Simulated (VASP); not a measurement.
# Sc2Al (P-6m2) in VASP: single point with PBE

Aim: the single point of Sc2Al with PBE.

Program: VASP 6.6.1. These are calculated values, not measurements. Logs are shortened: lines on timing, memory, paths and dates and some standing lists are left out, and cuts for length are marked.

## (1) The cell of the first run

The structure is hexagonal, space group P-6m2 (No. 187). The conventional cell has a = 2.953 Å, b = 2.953 Å, c = 13.909 Å, α = 90.00°, β = 90.00°, γ = 120.00°. Within 3.8 Å of Sc (site symmetry -6m2) lie 12 Sc at 2.88 to 2.95 Å. Within 3.8 Å of Sc (site symmetry -6m2) lie 6 Al at 2.88 Å and 6 Sc at 2.95 Å. Sc (site symmetry 3m) has 3 Al at 2.88 Å and 9 Sc at 2.88 to 2.95 Å within 3.8 Å. Al (site symmetry 3m) has 6 Sc at 2.88 Å and 6 Al at 2.95 Å within 3.8 Å.

## (2) Single point, PBE

Input file INCAR:

```
PREC = Accurate ; ENCUT = 520
EDIFF = 1E-7 ; ISMEAR = 0
SIGMA = 0.1 ; LREAL = F
LASPH = T ; NELM = 60
ALGO = Fast ; ISIF = 2
LWAVE = F ; LCHARG = F
GGA = PE ; NBANDS = 34
```

Input file KPOINTS:

```
Automatic mesh
0
Gamma
  6 6 2
```

Input file POSCAR:

```
Sc2Al
1.0
    2.9532787700      0.0000000000      0.0000000000
   -1.4766393800      2.5576144400      0.0000000000
    0.0000000000      0.0000000000     13.9085531100
Sc Al
4 2
Direct
    0.3333333300      0.6666666700      0.5000000000
    0.6666666700      0.3333333300      0.0000000000
    0.6666666700      0.3333333300      0.3333333300
    0.6666666700      0.3333333300      0.6666666700
    0.3333333300      0.6666666700      0.8333333300
    0.3333333300      0.6666666700      0.1666666700
```

Potentials or basis: VASP PAW PBE potentials, release 64 (Sc_sv, Al).

Launch:

```sh
$ cat potpaw_PBE.64/Sc_sv/POTCAR potpaw_PBE.64/Al/POTCAR > POTCAR
$ mpirun -np 1 vasp_std > vasp.out
```

OUTCAR:

```text
PREC = Accurate
   ENCUT = 520
   EDIFF = 1E-7
   ISMEAR = 0
   LREAL = F
   LASPH = T
   NELM = 60
   ISIF = 2
   GGA = PE

 ion  position               nearest neighbor table
   1  0.333  0.667  0.500-   3 2.88   4 2.88   3 2.88   4 2.88   3 2.88   4 2.88
   2  0.667  0.333  0.000-   5 2.88   6 2.88   5 2.88   6 2.88   5 2.88   6 2.88
   3  0.667  0.333  0.333-   6 2.88   6 2.88   6 2.88   1 2.88   1 2.88   1 2.88
   4  0.667  0.333  0.667-   5 2.88   5 2.88   5 2.88   1 2.88   1 2.88   1 2.88
   5  0.333  0.667  0.833-   4 2.88   4 2.88   4 2.88   2 2.88   2 2.88   2 2.88
   6  0.333  0.667  0.167-   3 2.88   3 2.88   3 2.88   2 2.88   2 2.88   2 2.88

  LATTYP: Found a hexagonal cell.
 ALAT       =     2.9532787700
 C/A-ratio  =     4.7095293717

  Lattice vectors:

 A1 = (   2.9532787700,   0.0000000000,   0.0000000000)
 A2 = (  -1.4766393800,   2.5576144400,   0.0000000000)
 A3 = (   0.0000000000,   0.0000000000,  13.9085531100)

Analysis of symmetry for initial positions (statically):
=====================================================================
 Subroutine PRICEL returns:
 Original cell was already a primitive cell.

 Routine SETGRP: Setting up the symmetry group for a
 hexagonal supercell.

 Subroutine GETGRP returns: Found 12 space group operations
 (whereof 12 operations were pure point group operations)
 out of a pool of 24 trial point group operations.

The static configuration has the point symmetry D_3h.

Analysis of symmetry for dynamics (positions and initial velocities):
=====================================================================
 Subroutine PRICEL returns:
 Original cell was already a primitive cell.

 Routine SETGRP: Setting up the symmetry group for a
 hexagonal supercell.

 Subroutine GETGRP returns: Found 12 space group operations
 (whereof 12 operations were pure point group operations)
 out of a pool of 24 trial point group operations.

The dynamic configuration has the point symmetry D_3h.

 Subroutine INISYM returns: Found 12 space group operations
 (whereof 12 operations are pure point group operations),
 and found     1 'primitive' translations

----------------------------------------------------------------------------------------

                                     Primitive cell

  volume of cell :     105.0561

  direct lattice vectors                    reciprocal lattice vectors
     2.953278770  0.000000000  0.000000000     0.338606707  0.195494673  0.000000000
    -1.476639380  2.557614440  0.000000000     0.000000000  0.390989347  0.000000000
     0.000000000  0.000000000 13.908553110     0.000000000  0.000000000  0.071898205

  length of vectors
     2.953278770  2.953278768 13.908553110     0.390989347  0.390989347  0.071898205

  position of ions in fractional coordinates (direct lattice)
     0.333333330  0.666666670  0.500000000
     0.666666670  0.333333330  0.000000000
     0.666666670  0.333333330  0.333333330
     0.666666670  0.333333330  0.666666670
     0.333333330  0.666666670  0.833333330
     0.333333330  0.666666670  0.166666670

  ion indices of the primitive-cell ions
   primitive index   ion index
                 1           1
                 2           2
                 3           3
                 4           4
                 5           5
                 6           6

----------------------------------------------------------------------------------------

 KPOINTS: Automatic mesh

Automatic generation of k-mesh.
 Grid dimensions read from file:
 generate k-points for:    6    6    2

 Generating k-lattice:

  Cartesian coordinates                     Fractional coordinates (reciprocal lattice)
     0.056434451  0.032582445  0.000000000     0.166666667 -0.000000000  0.000000000
     0.000000000  0.065164891  0.000000000     0.000000000  0.166666667  0.000000000
     0.000000000  0.000000000  0.035949102     0.000000000  0.000000000  0.500000000

  Length of vectors
     0.065164891  0.065164891  0.035949102

  Shift w.r.t. Gamma in fractional coordinates (k-lattice)
     0.000000000  0.000000000  0.000000000

 Subroutine IBZKPT returns following result:
 ===========================================

 Found     14 irreducible k-points:

 Following reciprocal coordinates:
            Coordinates               Weight
  0.000000  0.000000  0.000000      1.000000
  0.166667  0.000000  0.000000      6.000000
  0.333333  0.000000  0.000000      6.000000
  0.500000  0.000000  0.000000      3.000000
  0.166667  0.166667  0.000000      6.000000
  0.333333  0.166667  0.000000     12.000000
  0.333333  0.333333  0.000000      2.000000
  0.000000  0.000000  0.500000      1.000000
  0.166667  0.000000  0.500000      6.000000
  0.333333  0.000000  0.500000      6.000000
  0.500000  0.000000  0.500000      3.000000
  0.166667  0.166667  0.500000      6.000000
  0.333333  0.166667  0.500000     12.000000
  0.333333  0.333333  0.500000      2.000000
   k-points           NKPTS =     14   k-points in BZ     NKDIM =     14   number of bands    NBANDS=     34
   number of dos      NEDOS =    301   number of ions     NIONS =      6
   total plane-waves  NPLWV =  62208
   dimension x,y,z NGX =    24 NGY =   24 NGZ =  108
   dimension x,y,z NGXF=    48 NGYF=   48 NGZF=  216
   ions per type =               4   2
   NGX,Y,Z   is equivalent  to a cutoff of  13.51, 13.51, 12.91 a.u.
   NGXF,Y,Z  is equivalent  to a cutoff of  27.02, 27.02, 25.82 a.u.
 SYSTEM =  unknown system
   PREC   = accura    normal or accurate (medium, high low for compatibility)
   ISTART =      0    job   : 0-new  1-cont  2-samecut
   ICHARG =      2    charge: 1-file 2-atom 10-const
   ISPIN  =      1    spin polarized calculation?
   LNONCOLLINEAR =      F non collinear calculations
   LSORBIT =      F    spin-orbit coupling
   LASPH  =      T    aspherical Exc in radial PAW
   ENCUT  =  520.0 eV  38.22 Ry    6.18 a.u.   5.49  5.49 25.86*2*pi/ulx,y,z
   NELM   =     60;   NELMIN=  2; NELMDL= -5     # of ELM steps
   EDIFF  = 0.1E-06   stopping-criterion for ELM
   LREAL  =      F    real-space projection
   EDIFFG = 0.1E-05   stopping-criterion for IOM
   NSW    =      0    number of steps for IOM
   IBRION =     -1    ionic relax: 0-MD 1-quasi-New 2-CG
   NFREE  =      0    steps in history (QN), initial steepest desc. (CG)
   ISIF   =      2    stress and relaxation
   ISYM   =      2    0-nonsym 1-usesym 2-fastsym
   POTIM  = 0.5000    time-step for ionic-motion
   TEBEG  =    0.0;   TEEND  =   0.0 temperature during run
   PSTRESS=    0.0 pullay stress
   NELECT =      50.0000    total number of electrons
   NUPDOWN=      -1.0000    fix difference up-down
   EMIN   =  10.00;   EMAX   =-10.00  energy-range for DOS
   EFERMI =   0.00;   METHOD = LEGACY
   ISMEAR =     0;   SIGMA  =   0.10  broadening in eV -4-tet -1-fermi 0-gaus
   EFERMI_NEDOS =   21; number of points for ismear=-14 and -15
   IALGO  =     68    algorithm
   IMIX   =      4    mixing-type and parameters
     AMIX     =   0.40;   BMIX     =  1.00
     AMIX_MAG =   1.60;   BMIX_MAG =  1.00
  volume/ion in A,a.u.               =      17.51       118.16
  Fermi-wavevector in a.u.,A,eV,Ry     =   1.278177  2.415404 22.228335  1.633737
  Thomas-Fermi vector in A             =   2.410735
   LORBIT       =      0    0 simple, 1 ext, 2 COOP (PROOUT), +10 PAW based schemes
   GGA     = PE    functional components
   LHFCALC =     F    Hartree Fock is set to
   AEXX    =    0.0000 exact exchange contribution
   IVDW    =     0    specifies the selected vdW correction
   LEPSILON=     F    determine dielectric tensor
   LRPA    =     F    only Hartree local field effects (RPA)
 non-spin polarized calculation
 RMM-DIIS sequential band-by-band and
 Gauss-broadening in eV      SIGMA  =   0.10
  energy-cutoff  :      520.00
  volume of cell :      105.06
 maximum number of plane-waves:      2871
 NGX is ok and might be reduce to    24
   NGX = 11   NGY = 11   NGZ = 51

 number of electron      50.0000003 magnetization

 Free energy of the ion-electron system (eV)
  ---------------------------------------------------
  ext. energy  EPLUGINS =         0.00000000
  ---------------------------------------------------
  free energy    TOTEN  =       -31.58021405 eV

  energy without entropy =      -31.52755240  energy(sigma->0) =      -31.55388323

 E-fermi :   6.3038     XC(G=0): -10.8876

 val. band max:        6.2927901201   @ k =   0.3333   0.1667   0.0000
 cond. band min:       6.3511664654   @ k =   0.3333   0.1667   0.5000
 fundamental gap:      0.0583763454
 Fermi energy:         6.3037711366

 k-point     1 :       0.0000    0.0000    0.0000
  band No.  band energies     occupation
      1     -42.4855      2.00000
      2     -42.4097      2.00000
      3     -42.3586      2.00000
      4     -42.1752      2.00000
      5     -21.4887      2.00000
      6     -21.2119      2.00000
[... 26 lines left out ...]
     33       8.6589      0.00000
     34       8.6602      0.00000

 k-point     2 :       0.1667    0.0000    0.0000
  band No.  band energies     occupation
      1     -42.4520      2.00000
      2     -42.3666      2.00000
      3     -42.3247      2.00000
      4     -42.1502      2.00000
      5     -21.4172      2.00000
      6     -21.1759      2.00000
[... 26 lines left out ...]
     33       8.8823      0.00000
     34       9.1587      0.00000

 k-point     3 :       0.3333    0.0000    0.0000
  band No.  band energies     occupation
      1     -42.3842      2.00000
      2     -42.2765      2.00000
      3     -42.2561      2.00000
      4     -42.1027      2.00000
      5     -21.3834      2.00000
      6     -21.3507      2.00000
[... 26 lines left out ...]
     33       9.3678      0.00000
     34       9.6555      0.00000
[... 334 lines left out ...]
 k-point    13 :       0.3333    0.1667    0.5000
  band No.  band energies     occupation
      1     -42.3500      2.00000
      2     -42.2289      2.00000
      3     -42.2215      2.00000
      4     -42.0808      2.00000
      5     -21.4411      2.00000
      6     -21.4288      2.00000
[... 26 lines left out ...]
     33       8.9641      0.00000
     34       9.0148      0.00000

 k-point    14 :       0.3333    0.3333    0.5000
  band No.  band energies     occupation
      1     -42.3328      2.00000
      2     -42.2043      2.00000
      3     -42.2042      2.00000
      4     -42.0705      2.00000
      5     -21.3299      2.00000
      6     -21.3039      2.00000
[... 26 lines left out ...]
     33       9.1315      0.00000
     34       9.2683      0.00000

------------------------ aborting loop because EDIFF is reached ----------------------------------------

  FORCE on cell =-STRESS in cart. coord.  units (eV):
  Direction    XX          YY          ZZ          XY          YZ          ZX
  --------------------------------------------------------------------------------------
  -------------------------------------------------------------------------------------
  Total       12.7417819     12.7417819     14.1245796      0.0000000      0.0000000      0.0000000
  in kB      194.3207946    194.3207947    215.4093944      0.0000004      0.0000000      0.0000000
  external PRESSURE =     201.3503279 kB  Pullay stress =       0.0000000 kB

 VOLUME and BASIS-vectors are now :
 -----------------------------------------------------------------------------
  energy-cutoff  :      520.00
  volume of cell :      105.06
      direct lattice vectors                 reciprocal lattice vectors
     2.953278770  0.000000000  0.000000000     0.338606707  0.195494673  0.000000000
    -1.476639380  2.557614440  0.000000000     0.000000000  0.390989347  0.000000000
     0.000000000  0.000000000 13.908553110     0.000000000  0.000000000  0.071898205

 POSITION                                       TOTAL-FORCE (eV/Angst)
 -----------------------------------------------------------------------------------
     -0.00000      1.70508      6.95428        -0.000000      0.000000      0.000000
      1.47664      0.85254      0.00000        -0.000000      0.000000      0.000000
      1.47664      0.85254      4.63618         0.000000      0.000000     -0.873235
      1.47664      0.85254      9.27237         0.000000     -0.000000      0.873235
     -0.00000      1.70508     11.59046        -0.000000      0.000000      0.049508
     -0.00000      1.70508      2.31809        -0.000000      0.000000     -0.049508
 -----------------------------------------------------------------------------------
    total drift:                               -0.000032      0.000018      0.000000

  FREE ENERGIE OF THE ION-ELECTRON SYSTEM (eV)
  ---------------------------------------------------
  free  energy   TOTEN  =       -31.5802140507 eV

  energy  without entropy=      -31.5275524006  energy(sigma->0) =      -31.55388323
```

It took 3.6 min on 1 thread of AMD EPYC 7R13 (Zen 3), shared host; peak memory 0.21 GiB.

What came out:

* Free energy: -31.5802 eV
* Pressure: 20.1 GPa
* Largest force: 0.873 eV/Å
* Band gap on the k mesh: zero (band 25 reaches 7.58 eV, above the bottom of band 26 at 5.84 eV)

Forces on the atoms (eV/Å):
```
Sc   0.000  0.000  0.000
Sc   0.000  0.000  0.000
Sc   0.000  0.000 -0.873
Sc   0.000  0.000  0.873
Al   0.000  0.000  0.050
Al   0.000  0.000 -0.050
```

Caveat: the k points lie up to 0.41 Å⁻¹ apart.
